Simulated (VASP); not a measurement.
# Mg in VASP: a series of runs

The runs below take Mg through single point, with LDA.

Everything below comes from runs of VASP 6.6.1. Logs are shortened: lines on timing, memory, paths and dates and some standing lists are left out, and cuts for length are marked.

## (1) The cell of the first run

The cell holds a slab with vacuum, 5 atoms: a = 3.137 Å, b = 3.137 Å, c = 26.158 Å, α = 90.00°, β = 90.00°, γ = 120.00°.

## (2) Single point, LDA

Contents of INCAR:

```
SYSTEM = Mg
ALGO = Normal
DIPOL = 0.5 0.5 0.500
EDIFF = 1E-6
EFIELD = -0.1
ENCUT = 520
GGA = CA
GGA_COMPAT = .FALSE.
IDIPOL = 3
ISIF = 2
ISMEAR = -1
LASPH = .TRUE.
LCHARG = .FALSE.
LDIPOL = .TRUE.
LREAL = .FALSE.
LWAVE = .FALSE.
NBANDS = 13
NELM = 120
NELMDL = -8
PREC = Accurate
SIGMA = 0.1
```

Contents of KPOINTS:

```
k-points
0
G
  13 13 1
  0 0 0
```

Contents of POSCAR:

```
Mg
1.0
    3.1367078614      0.0000000000      0.0000000000
   -1.5683539307      2.7164686922      0.0000000000
    0.0000000000      0.0000000000     26.1581000000
Mg
5
Direct
    0.0000000000      0.0000000000      0.3031118965
    0.3333333333      0.6666666667      0.4018737040
    0.0000000000      0.0000000000      0.4999999965
    0.3333333333      0.6666666667      0.5981263017
    0.0000000000      0.0000000000      0.6968881011
```

Potentials or basis: VASP PAW LDA potentials, release 64 (Mg).

On the command line:

```console
$ cat potpaw_LDA.64/Mg/POTCAR > POTCAR
$ mpirun -np 1 vasp_std > vasp.out
```

OUTCAR:

```text
SYSTEM = Mg
   EDIFF = 1E-6
   ENCUT = 520
   GGA = CA
   ISIF = 2
   ISMEAR = -1
   LASPH = .TRUE.
   LREAL = .FALSE.
   NELM = 120
   NELMDL = -8
   PREC = Accurate

 ion  position               nearest neighbor table
   1  0.000  0.000  0.303-   2 3.15   2 3.15   2 3.15
   2  0.333  0.667  0.402-   3 3.14   3 3.14   3 3.14   1 3.15   1 3.15   1 3.15
   3  0.000  0.000  0.500-   2 3.14   2 3.14   2 3.14   4 3.14   4 3.14   4 3.14
   4  0.333  0.667  0.598-   3 3.14   3 3.14   3 3.14   5 3.15   5 3.15   5 3.15
   5  0.000  0.000  0.697-   4 3.15   4 3.15   4 3.15

  LATTYP: Found a hexagonal cell.
 ALAT       =     3.1367078614
 C/A-ratio  =     8.3393485003

  Lattice vectors:

 A1 = (   3.1367078614,   0.0000000000,   0.0000000000)
 A2 = (  -1.5683539307,   2.7164686922,   0.0000000000)
 A3 = (   0.0000000000,   0.0000000000,  26.1581000000)

Analysis of symmetry for initial positions (statically):
=====================================================================
 Subroutine PRICEL returns:
 Original cell was already a primitive cell.

 Routine SETGRP: Setting up the symmetry group for a
 hexagonal supercell.

 Subroutine GETGRP returns: Found 12 space group operations
 (whereof 12 operations were pure point group operations)
 out of a pool of 24 trial point group operations.

The static configuration has the point symmetry D_3h.

Analysis of symmetry for dynamics (positions and initial velocities):
=====================================================================
 An external electric field (EFIELD) may reduce the allowed symmetry operations
 Subroutine PRICEL returns:
 Original cell was already a primitive cell.

 Routine SETGRP: Setting up the symmetry group for a
 hexagonal supercell.

 Subroutine GETGRP returns: Found  6 space group operations
 (whereof  6 operations were pure point group operations)
 out of a pool of 24 trial point group operations.

The dynamic configuration has the point symmetry C_3v.

 Subroutine INISYM returns: Found  6 space group operations
 (whereof  6 operations are pure point group operations),
 and found     1 'primitive' translations

----------------------------------------------------------------------------------------

                                     Primitive cell

  volume of cell :     222.8871

  direct lattice vectors                    reciprocal lattice vectors
     3.136707861  0.000000000  0.000000000     0.318805590  0.184062493  0.000000000
    -1.568353931  2.716468692  0.000000000     0.000000000  0.368124986  0.000000000
     0.000000000  0.000000000 26.158100000     0.000000000  0.000000000  0.038229076

  length of vectors
     3.136707861  3.136707861 26.158100000     0.368124986  0.368124986  0.038229076

  position of ions in fractional coordinates (direct lattice)
     0.000000000  0.000000000  0.303111896
     0.333333333  0.666666667  0.401873704
     0.000000000  0.000000000  0.499999997
     0.333333333  0.666666667  0.598126302
     0.000000000  0.000000000  0.696888101

  ion indices of the primitive-cell ions
   primitive index   ion index
                 1           1
                 2           2
                 3           3
                 4           4
                 5           5

----------------------------------------------------------------------------------------

 KPOINTS: k-points

Automatic generation of k-mesh.
 Grid dimensions read from file:
 generate k-points for:   13   13    1

 Generating k-lattice:

  Cartesian coordinates                     Fractional coordinates (reciprocal lattice)
     0.024523507  0.014158653  0.000000000     0.076923077  0.000000000  0.000000000
     0.000000000  0.028317307  0.000000000     0.000000000  0.076923077  0.000000000
     0.000000000  0.000000000  0.038229076     0.000000000  0.000000000  1.000000000

  Length of vectors
     0.028317307  0.028317307  0.038229076

  Shift w.r.t. Gamma in fractional coordinates (k-lattice)
     0.000000000  0.000000000  0.000000000

 Subroutine IBZKPT returns following result:
 ===========================================

 Found     21 irreducible k-points:

 Following reciprocal coordinates:
            Coordinates               Weight
  0.000000  0.000000  0.000000      1.000000
  0.076923  0.000000  0.000000      6.000000
  0.153846  0.000000  0.000000      6.000000
  0.230769  0.000000  0.000000      6.000000
  0.307692  0.000000  0.000000      6.000000
  0.384615  0.000000  0.000000      6.000000
[... 13 lines left out ...]
  0.384615  0.230769  0.000000      6.000000
  0.307692  0.307692  0.000000      6.000000
   k-points           NKPTS =     21   k-points in BZ     NKDIM =     21   number of bands    NBANDS=     13
   number of dos      NEDOS =    301   number of ions     NIONS =      5
   total plane-waves  NPLWV = 112896
   dimension x,y,z NGX =    24 NGY =   24 NGZ =  196
   dimension x,y,z NGXF=    48 NGYF=   48 NGZF=  392
   ions per type =               5
   NGX,Y,Z   is equivalent  to a cutoff of  12.72, 12.72, 12.46 a.u.
   NGXF,Y,Z  is equivalent  to a cutoff of  25.44, 25.44, 24.91 a.u.
 SYSTEM =  Mg
   PREC   = accura    normal or accurate (medium, high low for compatibility)
   ISTART =      0    job   : 0-new  1-cont  2-samecut
   ICHARG =      2    charge: 1-file 2-atom 10-const
   ISPIN  =      1    spin polarized calculation?
   LNONCOLLINEAR =      F non collinear calculations
   LSORBIT =      F    spin-orbit coupling
   LASPH  =      T    aspherical Exc in radial PAW
   ENCUT  =  520.0 eV  38.22 Ry    6.18 a.u.   5.83  5.83 48.64*2*pi/ulx,y,z
   NELM   =    120;   NELMIN=  2; NELMDL= -8     # of ELM steps
   EDIFF  = 0.1E-05   stopping-criterion for ELM
   LREAL  =      F    real-space projection
[... 7 lines left out ...]
   TEBEG  =    0.0;   TEEND  =   0.0 temperature during run
   PSTRESS=    0.0 pullay stress
   NELECT =      10.0000    total number of electrons
   NUPDOWN=      -1.0000    fix difference up-down
   EMIN   =  10.00;   EMAX   =-10.00  energy-range for DOS
   EFERMI =   0.00;   METHOD = LEGACY
   ISMEAR =    -1;   SIGMA  =   0.10  broadening in eV -4-tet -1-fermi 0-gaus
   EFERMI_NEDOS =   21; number of points for ismear=-14 and -15
   IALGO  =     38    algorithm
   IMIX   =      4    mixing-type and parameters
     AMIX     =   0.40;   BMIX     =  1.00
     AMIX_MAG =   1.60;   BMIX_MAG =  1.00
  volume/ion in A,a.u.               =      44.58       300.82
  Fermi-wavevector in a.u.,A,eV,Ry     =   0.581719  1.099289  4.604169  0.338397
  Thomas-Fermi vector in A             =   1.626337
   LORBIT       =      0    0 simple, 1 ext, 2 COOP (PROOUT), +10 PAW based schemes
   GGA     = CA    functional components
   LHFCALC =     F    Hartree Fock is set to
   AEXX    =    0.0000 exact exchange contribution
   IVDW    =     0    specifies the selected vdW correction
   LEPSILON=     F    determine dielectric tensor
   LRPA    =     F    only Hartree local field effects (RPA)
 non-spin polarized calculation
  energy-cutoff  :      520.00
  volume of cell :      222.89
 maximum number of plane-waves:      6032
 NGX is ok and might be reduce to    24

 number of electron      10.0000000 magnetization

 dipolmoment           0.000000      0.000000     -0.066494 electrons x Angstroem

 Free energy of the ion-electron system (eV)
  ---------------------------------------------------
  ext. energy  EPLUGINS =         0.00000000
  ---------------------------------------------------
  free energy    TOTEN  =        -8.39337925 eV

  energy without entropy =       -8.32579026  energy(sigma->0) =       -8.35958476

 E-fermi :  -0.5631     XC(G=0):  -5.0212

 val. band max:       -0.6189759140   @ k =   0.3846   0.0000   0.0000
 cond. band min:      -0.4885184644   @ k =   0.3077   0.3077   0.0000
 fundamental gap:      0.1304574496
 Fermi energy:        -0.5630829483

 k-point     1 :       0.0000    0.0000    0.0000
  band No.  band energies     occupation
      1      -7.5096      2.00000
      2      -6.9393      2.00000
      3      -6.0414      2.00000
      4      -4.8166      2.00000
      5      -3.2585      2.00000
      6      -1.7877      1.99999
      7       0.1383      0.00180
      8       1.7345      0.00000
      9       2.7256      0.00000
     10       3.6065      0.00000
     11       3.8889      0.00000
     12       5.5525      0.00000
     13       5.6753      0.00000

 k-point     2 :       0.0769    0.0000    0.0000
  band No.  band energies     occupation
      1      -7.3890      2.00000
      2      -6.8193      2.00000
      3      -5.9222      2.00000
      4      -4.6984      2.00000
      5      -3.1407      2.00000
      6      -1.6760      1.99997
      7       0.2512      0.00058
      8       1.8479      0.00000
      9       2.8423      0.00000
     10       3.7214      0.00000
     11       4.0045      0.00000
     12       5.6604      0.00000
     13       5.7851      0.00000

 k-point     3 :       0.1538    0.0000    0.0000
  band No.  band energies     occupation
      1      -7.0282      2.00000
      2      -6.4601      2.00000
      3      -5.5656      2.00000
      4      -4.3449      2.00000
      5      -2.7889      2.00000
      6      -1.3407      1.99916
      7       0.5872      0.00002
      8       2.1841      0.00000
      9       3.1902      0.00000
     10       4.0609      0.00000
     11       4.3466      0.00000
     12       5.9538      0.00000
     13       6.0780      0.00000
[... 257 lines left out ...]
 k-point    20 :       0.3846    0.2308    0.0000
  band No.  band energies     occupation
      1      -1.8244      1.99999
      2      -1.7743      1.99999
      3      -1.3581      1.99929
      4      -1.1912      1.99626
      5      -0.6962      1.58210
      6      -0.0483      0.01156
      7       0.7161      0.00001
      8       0.8129      0.00000
      9       0.9583      0.00000
     10       2.0663      0.00000
     11       2.2352      0.00000
     12       2.6900      0.00000
     13       3.0001      0.00000

 k-point    21 :       0.3077    0.3077    0.0000
  band No.  band energies     occupation
      1      -1.9091      2.00000
      2      -1.3832      1.99945
      3      -0.6424      1.37714
      4      -0.4885      0.64354
      5      -0.4143      0.36845
      6      -0.1489      0.03130
      7       0.0663      0.00369
      8       0.6694      0.00001
      9       0.9992      0.00000
     10       1.5837      0.00000
     11       2.1986      0.00000
     12       2.3730      0.00000
     13       2.5395      0.00000

------------------------ aborting loop because EDIFF is reached ----------------------------------------

 vacuum level on the upper side and lower side of the slab       (xc-potential included)         0.569        -0.694

  FORCE on cell =-STRESS in cart. coord.  units (eV):
  Direction    XX          YY          ZZ          XY          YZ          ZX
  --------------------------------------------------------------------------------------
  -------------------------------------------------------------------------------------
  Total       -1.4518272     -1.4518272     -0.1737060     -0.0000000     -0.0000000      0.0000000
  in kB      -10.4361553    -10.4361553     -1.2486489     -0.0000000     -0.0000000      0.0000000
  external PRESSURE =      -7.3736531 kB  Pullay stress =       0.0000000 kB

 VOLUME and BASIS-vectors are now :
 -----------------------------------------------------------------------------
  energy-cutoff  :      520.00
  volume of cell :      222.89
      direct lattice vectors                 reciprocal lattice vectors
     3.136707861  0.000000000  0.000000000     0.318805590  0.184062493  0.000000000
    -1.568353931  2.716468692  0.000000000     0.000000000  0.368124986  0.000000000
     0.000000000  0.000000000 26.158100000     0.000000000  0.000000000  0.038229076

 POSITION                                       TOTAL-FORCE (eV/Angst)
 -----------------------------------------------------------------------------------
      0.00000      0.00000      7.92883         0.000000     -0.000000      0.016583
     -0.00000      1.81098     10.51225         0.000000     -0.000000      0.001025
      0.00000      0.00000     13.07905        -0.000000      0.000000     -0.000620
     -0.00000      1.81098     15.64585        -0.000000      0.000000     -0.001978
      0.00000      0.00000     18.22927        -0.000000      0.000000     -0.015010
 -----------------------------------------------------------------------------------
    total drift:                               -0.000000      0.000000     -0.000031

  FREE ENERGIE OF THE ION-ELECTRON SYSTEM (eV)
  ---------------------------------------------------
  free  energy   TOTEN  =        -8.3933792478 eV

  energy  without entropy=       -8.3257902623  energy(sigma->0) =       -8.35958476

 vacuum level on the upper side and lower side of the slab         3.869         2.694
```

It took 93 s on 1 thread of Intel Xeon 8481C, shared host; peak memory 0.27 GiB.

What came out:

| Quantity | Value |
| --- | --- |
| Free energy | -8.3934 eV |
| Largest force | 0.017 eV/Å |
| Band gap on the k mesh | zero (bands 5 and 6 overlap by 1.53 eV) |

Forces in eV/Å, atoms in the order of the input:
```
Mg   0.000  0.000  0.017
Mg   0.000  0.000  0.001
Mg   0.000  0.000 -0.001
Mg   0.000  0.000 -0.002
Mg   0.000  0.000 -0.015
```

[end of part 1 of 2]

The gap in the log of VASP goes by the Fermi energy; the results here count the filled bands.